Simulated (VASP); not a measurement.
Write the native input for VASP 6.6.1 that does the following.

| Quantity | Value |
| --- | --- |
| Task | single point |
| Functional | PBE |
| Dispersion | D3(BJ) |
| Potentials or basis | VASP PAW PBE potentials, release 64 (Hf_pv, Te) |
| Cutoff | 400 eV |
| k mesh | 12 × 12 × 1 |
| Occupations | gaussian, width 0.1 eV |
| Spin | no spin polarisation |
| Dipole correction | yes |
| Further INCAR settings | ALGO = Normal; EDIFF = 1e-06; NBANDS = 18; NELMDL = -8 |

The structure of HfTe2 lies in POSCAR:

```
HfTe2
1.0
    3.9050000000      0.0000000000      0.0000000000
   -1.9525000000      3.3818292018      0.0000000000
    0.0000000000      0.0000000000     32.0000000000
Hf Te
1 2
Direct
    0.0000000000      0.0000000000      0.5000000000
    0.3333333333      0.6666666667      0.5599843750
    0.6666666667      0.3333333333      0.4400156250
```

These files were run (other wordings do the same):

INCAR

```
  PREC = Accurate
  ENCUT = 400
  EDIFF = 1E-6
  ISMEAR = 0
  SIGMA = 0.1
  LREAL = F
  LASPH = T
  NELM = 120
  ALGO = Normal
  ISIF = 2
  LWAVE = F
  LCHARG = T
  LDIPOL = T
  IDIPOL = 3
  DIPOL = 0.5 0.5 0.500
  GGA = PE
  IVDW = 12
  LELF = T
  LVHAR = T
  LVACPOTAV = T
  NBANDS = 18
  GGA_COMPAT = F
  NELMDL = -8
```

KPOINTS

```
Automatic mesh
0
Gamma
  12 12 1
```

Potentials or basis: VASP PAW PBE potentials, release 64 (Hf_pv, Te).

Command:

```sh
$ cat potpaw_PBE.64/Hf_pv/POTCAR potpaw_PBE.64/Te/POTCAR > POTCAR
$ mpirun -np 1 vasp_std > vasp.out
```

It gave:

- Largest force: 1.118 eV/Å
- Band gap on the k mesh: zero (bands 11 and 12 overlap by 0.73 eV)
- Dispersion energy per atom: -0.295 eV

Caveat: spin-orbit coupling is left out, which moves the levels of the heavy elements.

Run time: 3.6 min on 1 thread of Intel Xeon 8481C (shared host), peak memory 0.47 GiB.
